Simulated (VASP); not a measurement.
# TiC (Fm-3m) in VASP: single point with PBE

Aim: the single point of TiC with PBE.

All numbers are computed with VASP 6.6.1; they aren't measurements. Logs are shortened: lines on timing, memory, paths and dates and some standing lists are left out, and cuts for length are marked.

### Step 1. The cell of the first run

It takes space group Fm-3m (No. 225, cubic). The conventional cell has a = 4.347 Å, b = 4.347 Å, c = 4.347 Å, α = 90.00°, β = 90.00°, γ = 90.00°. Within 2.9 Å of Ti (site symmetry m-3m) lie 6 C at 2.17 Å. Within 2.9 Å of C (site symmetry m-3m) lie 6 Ti at 2.17 Å.

### Step 2. Single point, PBE

Contents of INCAR:

```
SYSTEM = TiC
ALGO = Normal ; EDIFF = 1E-6
ENCUT = 600 ; GGA = PE
GGA_COMPAT = .FALSE. ; ISIF = 2
ISMEAR = 1 ; LASPH = .TRUE.
LCHARG = .FALSE. ; LREAL = .FALSE.
LWAVE = .FALSE. ; NBANDS = 15
NELM = 120 ; PREC = Accurate
SIGMA = 0.1
```

Contents of KPOINTS:

```
k-points
0
G
  11 11 11
  0 0 0
```

Contents of POSCAR:

```
TiC
1.0
    0.0000000000      2.1736004168      2.1736004168
    2.1736004168      0.0000000000      2.1736004168
    2.1736004168      2.1736004168      0.0000000000
Ti C
1 1
Direct
    0.0000000000      0.0000000000      0.0000000000
    0.5000000000      0.5000000000      0.5000000000
```

Potentials or basis: VASP PAW PBE potentials, release 64 (Ti_sv, C).

On the command line:

```sh
$ cat potpaw_PBE.64/Ti_sv/POTCAR potpaw_PBE.64/C/POTCAR > POTCAR
$ mpirun -np 1 vasp_std > vasp.out
```

OUTCAR:

```text
SYSTEM = TiC
   EDIFF = 1E-6
   ENCUT = 600
   GGA = PE
   ISIF = 2
   ISMEAR = 1
   LASPH = .TRUE.
   LREAL = .FALSE.
   NELM = 120
   PREC = Accurate

 ion  position               nearest neighbor table
   1  0.000  0.000  0.000-   2 2.17   2 2.17   2 2.17   2 2.17   2 2.17   2 2.17
   2  0.500  0.500  0.500-   1 2.17   1 2.17   1 2.17   1 2.17   1 2.17   1 2.17

  LATTYP: Found a face centered cubic cell.
 ALAT       =     4.3472008336

  Lattice vectors:

 A1 = (   0.0000000000,   2.1736004168,   2.1736004168)
 A2 = (   2.1736004168,   0.0000000000,   2.1736004168)
 A3 = (   2.1736004168,   2.1736004168,   0.0000000000)

Analysis of symmetry for initial positions (statically):
=====================================================================
 Subroutine PRICEL returns:
 Original cell was already a primitive cell.

 Routine SETGRP: Setting up the symmetry group for a
 face centered cubic supercell.

 Subroutine GETGRP returns: Found 48 space group operations
 (whereof 48 operations were pure point group operations)
 out of a pool of 48 trial point group operations.

The static configuration has the point symmetry O_h .

Analysis of symmetry for dynamics (positions and initial velocities):
=====================================================================
 Subroutine PRICEL returns:
 Original cell was already a primitive cell.

 Routine SETGRP: Setting up the symmetry group for a
 face centered cubic supercell.

 Subroutine GETGRP returns: Found 48 space group operations
 (whereof 48 operations were pure point group operations)
 out of a pool of 48 trial point group operations.

The dynamic configuration has the point symmetry O_h .

 Subroutine INISYM returns: Found 48 space group operations
 (whereof 48 operations are pure point group operations),
 and found     1 'primitive' translations

----------------------------------------------------------------------------------------

                                     Primitive cell

  volume of cell :      20.5385

  direct lattice vectors                    reciprocal lattice vectors
     0.000000000  2.173600417  2.173600417    -0.230033081  0.230033081  0.230033081
     2.173600417  0.000000000  2.173600417     0.230033081 -0.230033081  0.230033081
     2.173600417  2.173600417  0.000000000     0.230033081  0.230033081 -0.230033081

  length of vectors
     3.073935189  3.073935189  3.073935189     0.398428983  0.398428983  0.398428983

  position of ions in fractional coordinates (direct lattice)
     0.000000000  0.000000000  0.000000000
     0.500000000  0.500000000  0.500000000

  ion indices of the primitive-cell ions
   primitive index   ion index
                 1           1
                 2           2

----------------------------------------------------------------------------------------

 KPOINTS: k-points

Automatic generation of k-mesh.
 Grid dimensions read from file:
 generate k-points for:   11   11   11

 Generating k-lattice:

  Cartesian coordinates                     Fractional coordinates (reciprocal lattice)
    -0.020912098  0.020912098  0.020912098     0.090909091  0.000000000  0.000000000
     0.020912098 -0.020912098  0.020912098     0.000000000  0.090909091  0.000000000
     0.020912098  0.020912098 -0.020912098     0.000000000  0.000000000  0.090909091

  Length of vectors
     0.036220817  0.036220817  0.036220817

  Shift w.r.t. Gamma in fractional coordinates (k-lattice)
     0.000000000  0.000000000  0.000000000

 Subroutine IBZKPT returns following result:
 ===========================================

 Found     56 irreducible k-points:

 Following reciprocal coordinates:
            Coordinates               Weight
  0.000000  0.000000  0.000000      1.000000
  0.090909  0.000000  0.000000      8.000000
  0.181818  0.000000  0.000000      8.000000
  0.272727  0.000000  0.000000      8.000000
  0.363636  0.000000  0.000000      8.000000
  0.454545  0.000000  0.000000      8.000000
[... 16 lines left out ...]
 -0.272727  0.181818  0.000000     24.000000
 -0.181818  0.181818  0.000000     12.000000
 [... further k-points ...]
   k-points           NKPTS =     56   k-points in BZ     NKDIM =     56   number of bands    NBANDS=     15
   number of dos      NEDOS =    301   number of ions     NIONS =      2
   total plane-waves  NPLWV =  21952
   dimension x,y,z NGX =    28 NGY =   28 NGZ =   28
   dimension x,y,z NGXF=    56 NGYF=   56 NGZF=   56
   ions per type =               1   1
   NGX,Y,Z   is equivalent  to a cutoff of  15.14, 15.14, 15.14 a.u.
   NGXF,Y,Z  is equivalent  to a cutoff of  30.29, 30.29, 30.29 a.u.
 SYSTEM =  TiC
   PREC   = accura    normal or accurate (medium, high low for compatibility)
   ISTART =      0    job   : 0-new  1-cont  2-samecut
   ICHARG =      2    charge: 1-file 2-atom 10-const
   ISPIN  =      1    spin polarized calculation?
   LNONCOLLINEAR =      F non collinear calculations
   LSORBIT =      F    spin-orbit coupling
   LASPH  =      T    aspherical Exc in radial PAW
   ENCUT  =  600.0 eV  44.10 Ry    6.64 a.u.   6.14  6.14  6.14*2*pi/ulx,y,z
   NELM   =    120;   NELMIN=  2; NELMDL= -5     # of ELM steps
   EDIFF  = 0.1E-05   stopping-criterion for ELM
   LREAL  =      F    real-space projection
   EDIFFG = 0.1E-04   stopping-criterion for IOM
   NSW    =      0    number of steps for IOM
   IBRION =     -1    ionic relax: 0-MD 1-quasi-New 2-CG
   NFREE  =      0    steps in history (QN), initial steepest desc. (CG)
   ISIF   =      2    stress and relaxation
   ISYM   =      2    0-nonsym 1-usesym 2-fastsym
   POTIM  = 0.5000    time-step for ionic-motion
   TEBEG  =    0.0;   TEEND  =   0.0 temperature during run
   PSTRESS=    0.0 pullay stress
   NELECT =      16.0000    total number of electrons
   NUPDOWN=      -1.0000    fix difference up-down
   EMIN   =  10.00;   EMAX   =-10.00  energy-range for DOS
   EFERMI =   0.00;   METHOD = LEGACY
   ISMEAR =     1;   SIGMA  =   0.10  broadening in eV -4-tet -1-fermi 0-gaus
   EFERMI_NEDOS =   21; number of points for ismear=-14 and -15
   IALGO  =     38    algorithm
   IMIX   =      4    mixing-type and parameters
     AMIX     =   0.40;   BMIX     =  1.00
     AMIX_MAG =   1.60;   BMIX_MAG =  1.00
  volume/ion in A,a.u.               =      10.27        69.30
  Fermi-wavevector in a.u.,A,eV,Ry     =   1.506347  2.846584 30.872738  2.269082
  Thomas-Fermi vector in A             =   2.617077
   LORBIT       =      0    0 simple, 1 ext, 2 COOP (PROOUT), +10 PAW based schemes
   GGA     = PE    functional components
   LHFCALC =     F    Hartree Fock is set to
   AEXX    =    0.0000 exact exchange contribution
   IVDW    =     0    specifies the selected vdW correction
   LEPSILON=     F    determine dielectric tensor
   LRPA    =     F    only Hartree local field effects (RPA)
 non-spin polarized calculation
 Methfessel and Paxton  Order N= 1 SIGMA  =   0.10
  energy-cutoff  :      600.00
  volume of cell :       20.54
 maximum number of plane-waves:       701
 NGX is ok and might be reduce to    28

 number of electron      16.0000001 magnetization

 Free energy of the ion-electron system (eV)
  ---------------------------------------------------
  ext. energy  EPLUGINS =         0.00000000
  ---------------------------------------------------
  free energy    TOTEN  =       -18.70838869 eV

  energy without entropy =      -18.70823631  energy(sigma->0) =      -18.70833789

 E-fermi :   9.3969     XC(G=0): -12.6415

 val. band max:        9.2046103325   @ k =   0.4545   0.4545   0.0000
 cond. band min:       9.4399066175   @ k =   0.0909   0.0000   0.0000
 fundamental gap:      0.2352962850
 Fermi energy:         9.3969277737

 k-point     1 :       0.0000    0.0000    0.0000
  band No.  band energies     occupation
      1     -47.3375      2.00000
      2     -23.3675      2.00000
      3     -23.3675      2.00000
      4     -23.3675      2.00000
      5      -3.0610      2.00000
      6       9.9730     -0.00000
      7       9.9730     -0.00000
      8       9.9730     -0.00000
      9      10.9479     -0.00000
     10      10.9479     -0.00000
     11      10.9479     -0.00000
     12      10.9729     -0.00000
     13      10.9729     -0.00000
     14      19.6076      0.00000
     15      23.2735      0.00000

 k-point     2 :       0.0909    0.0000    0.0000
  band No.  band energies     occupation
      1     -47.3321      2.00000
      2     -23.4067      2.00000
      3     -23.3713      2.00000
      4     -23.3713      2.00000
      5      -2.8773      2.00000
      6       9.1672      2.00545
      7       9.4399      0.34173
      8       9.4399      0.34172
      9      10.2923     -0.00000
     10      10.2923     -0.00000
     11      11.3336     -0.00000
     12      12.4274      0.00000
     13      12.4274      0.00000
     14      19.9318      0.00000
     15      23.3180      0.00000

 k-point     3 :       0.1818    0.0000    0.0000
  band No.  band energies     occupation
      1     -47.3174      2.00000
      2     -23.5103      2.00000
      3     -23.3812      2.00000
      4     -23.3812      2.00000
      5      -2.3506      2.00000
      6       7.7382      2.00000
      7       8.3186      2.00000
      8       8.3186      2.00000
      9      10.6302     -0.00000
     10      10.6302     -0.00000
     11      11.7593      0.00000
     12      13.9557      0.00000
     13      13.9557      0.00000
     14      20.4683      0.00000
     15      23.2626      0.00000

 k-point     4 :       0.2727    0.0000    0.0000
  band No.  band energies     occupation
      1     -47.2981      2.00000
      2     -23.6436      2.00000
      3     -23.3941      2.00000
      4     -23.3941      2.00000
      5      -1.5499      2.00000
      6       6.1869      2.00000
      7       7.4103      2.00000
      8       7.4103      2.00000
      9      11.1696     -0.00000
     10      11.1696     -0.00000
     11      12.1889      0.00000
     12      15.3870      0.00000
     13      15.3870      0.00000
     14      19.9969      0.00000
     15      23.7738      0.00000
[... 307 lines left out ...]
 k-point    22 :      -0.3636    0.1818    0.0000
  band No.  band energies     occupation
      1     -47.2633      2.00000
      2     -23.7688      2.00000
      3     -23.5180      2.00000
      4     -23.4247      2.00000
      5      -0.0169      2.00000
      6       4.3737      2.00000
      7       6.4613      2.00000
      8       6.6624      2.00000
      9      11.7977      0.00000
     10      12.1367      0.00000
     11      13.0416      0.00000
     12      15.2423      0.00000
     13      17.0045      0.00000
     14      19.5739      0.00000
     15      23.2160      0.00000

 k-point    23 :      -0.2727    0.1818    0.0000
  band No.  band energies     occupation
      1     -47.2751      2.00000
      2     -23.7056      2.00000
      3     -23.5076      2.00000
      4     -23.4041      2.00000
      5      -0.6311      2.00000
      6       5.0977      2.00000
      7       6.7844      2.00000
      8       6.8288      2.00000
      9      11.2714     -0.00000
     10      12.1989      0.00000
     11      13.0019      0.00000
     12      14.3306      0.00000
     13      17.0909      0.00000
     14      20.2577      0.00000
     15      22.7967      0.00000

 k-point    24 :      -0.1818    0.1818    0.0000
  band No.  band energies     occupation
      1     -47.2916      2.00000
      2     -23.6280      2.00000
      3     -23.4703      2.00000
      4     -23.3867      2.00000
      5      -1.3635      2.00000
      6       6.0668      2.00000
      7       7.1468      2.00000
      8       7.3744      2.00000
      9      10.8123     -0.00000
     10      11.8955      0.00000
     11      12.8118      0.00000
     12      13.5755      0.00000
     13      16.4424      0.00000
     14      20.9466      0.00000
     15      22.6782      0.00000

 [... further k-points ...]

------------------------ aborting loop because EDIFF is reached ----------------------------------------

  FORCE on cell =-STRESS in cart. coord.  units (eV):
  Direction    XX          YY          ZZ          XY          YZ          ZX
  --------------------------------------------------------------------------------------
  -------------------------------------------------------------------------------------
  Total       -0.3037486     -0.3037486     -0.3037486      0.0000000      0.0000000     -0.0000000
  in kB      -23.6949458    -23.6949458    -23.6949458      0.0000000      0.0000000     -0.0000000
  external PRESSURE =     -23.6949458 kB  Pullay stress =       0.0000000 kB

 VOLUME and BASIS-vectors are now :
 -----------------------------------------------------------------------------
  energy-cutoff  :      600.00
  volume of cell :       20.54
      direct lattice vectors                 reciprocal lattice vectors
     0.000000000  2.173600417  2.173600417    -0.230033081  0.230033081  0.230033081
     2.173600417  0.000000000  2.173600417     0.230033081 -0.230033081  0.230033081
     2.173600417  2.173600417  0.000000000     0.230033081  0.230033081 -0.230033081

 POSITION                                       TOTAL-FORCE (eV/Angst)
 -----------------------------------------------------------------------------------
      0.00000      0.00000      0.00000         0.000000      0.000000     -0.000000
      2.17360      2.17360      2.17360        -0.000000     -0.000000      0.000000
 -----------------------------------------------------------------------------------
    total drift:                               -0.000000      0.000000      0.000000

  FREE ENERGIE OF THE ION-ELECTRON SYSTEM (eV)
  ---------------------------------------------------
  free  energy   TOTEN  =       -18.7083886860 eV

  energy  without entropy=      -18.7082363074  energy(sigma->0) =      -18.70833789
```

It took 30 s on 1 thread of Intel Xeon 8481C, shared host; peak memory 0.17 GiB.

What came out:

| Property | Result |
| --- | --- |
| Free energy | -18.7084 eV |
| Pressure | -2.4 GPa |
| Band gap on the k mesh | zero (bands 8 and 9 overlap by 1.10 eV) |

The gap in the log of VASP goes by the Fermi energy; the results here count the filled bands.